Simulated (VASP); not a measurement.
# Al (R-3m) in VASP: further runs

Runs on Al. Level: PBE. Tasks: single point.

Everything below comes from runs of VASP 6.6.1. Logs are shortened: lines on timing, memory, paths and dates and some standing lists are left out, and cuts for length are marked.

## 1. The cell of the first run

The structure is trigonal, space group R-3m (No. 166). The conventional cell has a = 2.899 Å, b = 2.899 Å, c = 6.787 Å, α = 90.00°, β = 90.00°, γ = 120.00°. Al (site symmetry -3m) has 12 Al at 2.81 to 2.90 Å within 3.7 Å.

## 2. Single point, PBE (equal xy, yz and zx shear strains of -3 %)

Input file INCAR:

```
SYSTEM = Al
PREC = Accurate
ENCUT = 500
EDIFF = 1E-6
ISMEAR = -1
SIGMA = 0.05
LREAL = .False.
LASPH = .True.
NELM = 120
ALGO = Normal
ISIF = 2
LWAVE = .False.
LCHARG = .True.
GGA = PE
LELF = .True.
LVHAR = .True.
NBANDS = 8
GGA_COMPAT = .False.
```

Input file KPOINTS:

```
Automatic mesh
0
Gamma
  17 17 17
  0 0 0
```

Input file POSCAR:

```
Al
1.0
   -0.0605937986      1.9894963871      1.9894963871
    1.9894963871     -0.0605937986      1.9894963871
    1.9894963871      1.9894963871     -0.0605937986
Al
1
Direct
    0.0000000000      0.0000000000      0.0000000000
```

Potentials or basis: VASP PAW PBE potentials, release 64 (Al).

Command:

```console
cat potpaw_PBE.64/Al/POTCAR > POTCAR
mpirun -np 1 vasp_std > vasp.out
```

OUTCAR:

```text
SYSTEM = Al
   PREC = Accurate
   ENCUT = 500
   EDIFF = 1E-6
   ISMEAR = -1
   LREAL = .False.
   LASPH = .True.
   NELM = 120
   ISIF = 2
   GGA = PE

 ion  position               nearest neighbor table
   1  0.000  0.000  0.000-

  LATTYP: Found a trigonal (rhomboedric) cell.
 ALAT       =     2.8142251788
 COS(alpha) =     0.4693254694

  Lattice vectors:

 A1 = (  -0.0605937986,   1.9894963871,   1.9894963871)
 A2 = (   1.9894963871,  -0.0605937986,   1.9894963871)
 A3 = (   1.9894963871,   1.9894963871,  -0.0605937986)

Analysis of symmetry for initial positions (statically):
=====================================================================
 Subroutine PRICEL returns:
 Original cell was already a primitive cell.

 Routine SETGRP: Setting up the symmetry group for a
 trigonal (rhombohedral) supercell.

 Subroutine GETGRP returns: Found 12 space group operations
 (whereof 12 operations were pure point group operations)
 out of a pool of 12 trial point group operations.

The static configuration has the point symmetry D_3d.

Analysis of symmetry for dynamics (positions and initial velocities):
=====================================================================
 Subroutine PRICEL returns:
 Original cell was already a primitive cell.

 Routine SETGRP: Setting up the symmetry group for a
 trigonal (rhombohedral) supercell.

 Subroutine GETGRP returns: Found 12 space group operations
 (whereof 12 operations were pure point group operations)
 out of a pool of 12 trial point group operations.

The dynamic configuration has the point symmetry D_3d.

 Subroutine INISYM returns: Found 12 space group operations
 (whereof 12 operations are pure point group operations),
 and found     1 'primitive' translations

----------------------------------------------------------------------------------------

                                     Primitive cell

  volume of cell :      16.4685

  direct lattice vectors                    reciprocal lattice vectors
    -0.060593799  1.989496387  1.989496387    -0.240120188  0.247663231  0.247663231
     1.989496387 -0.060593799  1.989496387     0.247663231 -0.240120188  0.247663231
     1.989496387  1.989496387 -0.060593799     0.247663231  0.247663231 -0.240120188

  length of vectors
     2.814225179  2.814225179  2.814225179     0.424654985  0.424654985  0.424654985

[... 72 lines left out ...]
   ISPIN  =      1    spin polarized calculation?
   LNONCOLLINEAR =      F non collinear calculations
   LSORBIT =      F    spin-orbit coupling
   LASPH  =      T    aspherical Exc in radial PAW
   ENCUT  =  500.0 eV  36.75 Ry    6.06 a.u.   5.13  5.13  5.13*2*pi/ulx,y,z
   NELM   =    120;   NELMIN=  2; NELMDL= -5     # of ELM steps
   EDIFF  = 0.1E-05   stopping-criterion for ELM
   LREAL  =      F    real-space projection
   EDIFFG = 0.1E-04   stopping-criterion for IOM
   NSW    =      0    number of steps for IOM
   IBRION =     -1    ionic relax: 0-MD 1-quasi-New 2-CG
   NFREE  =      0    steps in history (QN), initial steepest desc. (CG)
   ISIF   =      2    stress and relaxation
   ISYM   =      2    0-nonsym 1-usesym 2-fastsym
   POTIM  = 0.5000    time-step for ionic-motion
   TEBEG  =    0.0;   TEEND  =   0.0 temperature during run
   PSTRESS=    0.0 pullay stress
   NELECT =       3.0000    total number of electrons
   NUPDOWN=      -1.0000    fix difference up-down
   EMIN   =  10.00;   EMAX   =-10.00  energy-range for DOS
   EFERMI =   0.00;   METHOD = LEGACY
   ISMEAR =    -1;   SIGMA  =   0.05  broadening in eV -4-tet -1-fermi 0-gaus
   EFERMI_NEDOS =   21; number of points for ismear=-14 and -15
   IALGO  =     38    algorithm
   IMIX   =      4    mixing-type and parameters
     AMIX     =   0.40;   BMIX     =  1.00
     AMIX_MAG =   1.60;   BMIX_MAG =  1.00
  volume/ion in A,a.u.               =      16.47       111.14
  Fermi-wavevector in a.u.,A,eV,Ry     =   0.928034  1.753729 11.717969  0.861246
  Thomas-Fermi vector in A             =   2.054167
   LORBIT       =      0    0 simple, 1 ext, 2 COOP (PROOUT), +10 PAW based schemes
   GGA     = PE    functional components
   LHFCALC =     F    Hartree Fock is set to
   AEXX    =    0.0000 exact exchange contribution
   IVDW    =     0    specifies the selected vdW correction
   LEPSILON=     F    determine dielectric tensor
   LRPA    =     F    only Hartree local field effects (RPA)
 non-spin polarized calculation
  energy-cutoff  :      500.00
  volume of cell :       16.47
 maximum number of plane-waves:       429
 NGX is ok and might be reduce to    24
   NGX = 11   NGY = 11   NGZ = 11

 number of electron       3.0000000 magnetization

 Free energy of the ion-electron system (eV)
  ---------------------------------------------------
  ext. energy  EPLUGINS =         0.00000000
  ---------------------------------------------------
  free energy    TOTEN  =        -3.74444485 eV

  energy without entropy =       -3.74139915  energy(sigma->0) =       -3.74292200

 E-fermi :   8.0292     XC(G=0): -10.2023

 val. band max:        8.0129129873   @ k =  -0.2353   0.3529   0.1765
 cond. band min:       8.0423563040   @ k =  -0.4706   0.2353   0.2353
 fundamental gap:      0.0294433167
 Fermi energy:         8.0291821768

 k-point     1 :       0.0000    0.0000    0.0000
  band No.  band energies     occupation
      1      -3.1288      2.00000
      2      20.1720      0.00000
      3      20.1720      0.00000
      4      21.5762      0.00000
      5      21.6506      0.00000
      6      21.6506      0.00000
      7      22.7010      0.00000
      8      25.0495      0.00000
[... 243 lines left out ...]
 k-point    24 :      -0.1176    0.0588    0.0000
  band No.  band energies     occupation
      1      -2.5502      2.00000
      2      15.5334      0.00000
      3      17.6231      0.00000
      4      21.0849      0.00000
      5      22.7481      0.00000
      6      24.0227      0.00000
      7      24.5162      0.00000
      8      24.9770      0.00000

 [... further k-points ...]
[... 5 lines left out ...]
  --------------------------------------------------------------------------------------
  -------------------------------------------------------------------------------------
  Total        0.0266875      0.0266875      0.0266875      0.1197227      0.1197227      0.1197227
  in kB        2.5963523      2.5963523      2.5963523     11.6474935     11.6474935     11.6474935
  external PRESSURE =       2.5963523 kB  Pullay stress =       0.0000000 kB

 VOLUME and BASIS-vectors are now :
 -----------------------------------------------------------------------------
  energy-cutoff  :      500.00
  volume of cell :       16.47
      direct lattice vectors                 reciprocal lattice vectors
    -0.060593799  1.989496387  1.989496387    -0.240120188  0.247663231  0.247663231
     1.989496387 -0.060593799  1.989496387     0.247663231 -0.240120188  0.247663231
     1.989496387  1.989496387 -0.060593799     0.247663231  0.247663231 -0.240120188

 POSITION                                       TOTAL-FORCE (eV/Angst)
 -----------------------------------------------------------------------------------
      0.00000      0.00000      0.00000        -0.000000      0.000000     -0.000000
 -----------------------------------------------------------------------------------
    total drift:                                0.000000     -0.000000      0.000000

  FREE ENERGIE OF THE ION-ELECTRON SYSTEM (eV)
  ---------------------------------------------------
  free  energy   TOTEN  =        -3.7444448502 eV

  energy  without entropy=       -3.7413991460  energy(sigma->0) =       -3.74292200
```

stdout:

```text
POSCAR found type information on POSCAR Al
 POSCAR found :  1 types and       1 ions
 scaLAPACK will be used
 LDA part: xc-table for (Slater+PW92), standard interpolation
 POSCAR, INCAR and KPOINTS ok, starting setup
 FFT: planning ... GRIDC
 FFT: planning ... GRID_SOFT
 FFT: planning ... GRID
 WAVECAR not read
 entering main loop
```

Run time: 57 s. Hardware: 1 thread of Intel Xeon Platinum 8375C at 2.90GHz (Ice Lake), shared host; peak memory 0.16 GiB.

Results:

* Free energy: -3.7444 eV
* Pressure: 0.3 GPa
* Band gap on the k mesh: zero (an odd number of electrons rules out a gap without spin polarisation)

Stress tensor (GPa, compression positive):
```
0.26 1.16 1.16
1.16 0.26 1.16
1.16 1.16 0.26
```

Caveat: the cell differs from its parent crystal (equal xy, yz and zx shear strains of -3 %).

## 3. Single point, PBE

Input file INCAR:

```
  PREC = Accurate
  ENCUT = 500
  EDIFF = 1E-6
  ISMEAR = -1
  SIGMA = 0.05
  LREAL = F
  LASPH = T
  NELM = 120
  ALGO = Normal
  ISIF = 2
  LWAVE = F
  LCHARG = F
  GGA = PE
  NBANDS = 8
  GGA_COMPAT = F
```

Input file KPOINTS:

```
regular mesh
0
Gamma
  17 17 17
```

POSCAR is that of step 2.

Potentials or basis: VASP PAW PBE potentials, release 64 (Al).

Command:

```console
cat potpaw_PBE.64/Al/POTCAR > POTCAR
mpirun -np 1 vasp_std > vasp.out
```

Run time: 56 s. Hardware: 1 thread of Intel Xeon Platinum 8375C at 2.90GHz (Ice Lake), shared host; peak memory 0.16 GiB.

The run converged. Its results:

| Item | Value |
| --- | --- |
| Free energy | -3.7444 eV |
| Pressure | 0.3 GPa |
| Band gap on the k mesh | zero (an odd number of electrons rules out a gap without spin polarisation) |

Stress tensor (GPa, compression positive):
```
0.26 1.16 1.16
1.16 0.26 1.16
1.16 1.16 0.26
```

Levels at points of the mesh, in eV from the Fermi level:
| k point | band 1 | band 2 | band 3 | band 4 | band 5 | band 6 |
| --- | --- | --- | --- | --- | --- | --- |
| (0.00, 0.00, 0.00) | -11.16 | 12.14 | 12.14 | 13.55 | 13.62 | 13.62 |
